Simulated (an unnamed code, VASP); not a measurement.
# One calculation of Si, two programs

```
Si
1.0
    -3.15570    3.15570    2.05404
     3.15570   -3.15570    2.05404
     3.15570    3.15570   -2.05404
Si
4
Direct
  0.17861 0.17861 0.35722
  0.82139 0.82139 0.64278
  0.17861 0.82139 0.00000
  0.82139 0.17861 0.00000
```

Alike in both runs: task single point; functional PBE; k mesh 12 × 12 × 12; occupations gaussian, width 0.05 eV; no spin polarisation.

|  | VASP | unnamed code |
| --- | --- | --- |
| version | VASP 6.6.1 | unnamed code |
| potentials or method | VASP PAW PBE potentials, release 64 (Si) | scalar-relativistic, plane waves, PAW |
| plane-wave cutoff (eV) | 520 | 420 |
| valence electrons in the cell | 16 | 16 |

```csv
,VASP,unnamed code,unnamed code less VASP
gap on the k mesh at the Fermi level (eV),none,none,-
pressure (GPa),5.9,6.0,+0.08
"traceless stress, the component that is largest in VASP (GPa)",-14.47,-14.47,+0.003
rms of the force components (eV/Å),1.067,1.072,+0.0049
```

Atom by atom the forces differ by 0.005 eV/Å (rms over components). A gap of «none» marks a metal or a gap that the smearing closes. The functional is the same, so the differences come from potentials, cutoffs and numerics.

Time and hardware:

- unnamed code: 7.5 s of wall time on 1 thread of an AMD EPYC 7R43 (Zen 3), started by `dft run input.yaml --threads 1 --pin off --max-ram 2048MiB --backend cpu --events-out ev --progress --plain --runs-dir out`.

Each time is that of a single run on a host shared with other jobs, which can slow it. A time includes anything else that the run computed. The unnamed code was a development build. These times show the scale of the cost.
